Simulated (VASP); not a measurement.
Write the native input for VASP 6.6.1 that does the following.

```yaml
Task: single point
Functional: PBE
Potentials_or_basis: VASP PAW PBE potentials, release 64 (Li_sv, Se)
Cutoff: 650 eV
k_mesh: 2 × 2 × 2
Occupations: fermi-dirac, width 0.02 eV
Spin: no spin polarisation
Dipole_correction: no
Further_INCAR_settings: ALGO = Normal; EDIFF = 1e-06; NBANDS = 66
```

The structure of Li2Se lies in POSCAR:

```
Li2Se
1.0
    0.0000000000      5.9869177322      5.9869177322
    5.9869177322      0.0000000000      5.9869177322
    5.9869177322      5.9869177322      0.0000000000
Li Se
16 8
Direct
    0.1413024260      0.1208388076      0.1170497126
    0.3824229098      0.3789082465      0.3602884817
    0.1089535599      0.1081818774      0.6297066652
    0.3951859882      0.3508942488      0.8665268561
    0.1260716338      0.6188981820      0.1118978964
    0.3844251922      0.8806108979      0.3723368350
    0.1165274906      0.6298924870      0.6139814617
    0.3658395852      0.8607974471      0.8958059455
    0.6235949226      0.1162537271      0.1464507346
    0.8705802774      0.3658365787      0.3858585675
    0.6352544281      0.1306790965      0.6129713425
    0.8803482419      0.3746529684      0.8718796104
    0.6296997334      0.6155877974      0.1309460953
    0.9059709424      0.8555662077      0.3669122574
    0.6454347083      0.6213702386      0.6169317277
    0.8875201293      0.8572267450      0.8793147385
   -0.0054001076      0.0012679312     -0.0008760768
   -0.0030700272      0.0036918830      0.5014673884
   -0.0004368692      0.5025576824     -0.0009952534
    0.0029391585      0.4991185170      0.4988348986
    0.5029225613      0.0015428640      0.0002199796
    0.4916716133      0.0005621423      0.5058552055
    0.4991792327      0.5008086187     -0.0034012493
    0.5034826993      0.5004514233      0.5007529140
```

The input as run:

INCAR

```
PREC     = Accurate       # precision mode
ENCUT    = 650            # plane-wave cutoff, eV
EDIFF    = 1E-6           # SCF threshold, eV
ISMEAR   = -1             # smearing method
SIGMA    = 0.02           # smearing width, eV
LREAL    = F              # projectors in reciprocal space
LASPH    = T              # aspherical terms in the spheres
NELM     = 120            # most SCF steps
ALGO     = Normal         # electronic algorithm
ISIF     = 2              # what is computed and relaxed
LWAVE    = F              # write WAVECAR
LCHARG   = F              # write CHGCAR
GGA      = PE             # functional
NBANDS   = 66             # bands
GGA_COMPAT= F
```

KPOINTS

```
Automatic mesh
0
Gamma
  2 2 2
```

Potentials or basis: VASP PAW PBE potentials, release 64 (Li_sv, Se).

The run is started by

```sh
$ cat potpaw_PBE.64/Li_sv/POTCAR potpaw_PBE.64/Se/POTCAR > POTCAR
$ mpirun -np 1 vasp_std > vasp.out
```

Results of the run:

```yaml
Pressure: 0.6 GPa
Largest_force: 0.707 eV/Å
Band_gap_on_the_k_mesh: 2.78 eV
```

Caveat: the k points lie up to 0.45 Å⁻¹ apart; the atoms stand as in a frame of molecular dynamics.

It took 6.4 min on 1 thread of AMD EPYC 9R45 96-Core Processor (Zen 5), on a shared host, peak memory 0.75 GiB.
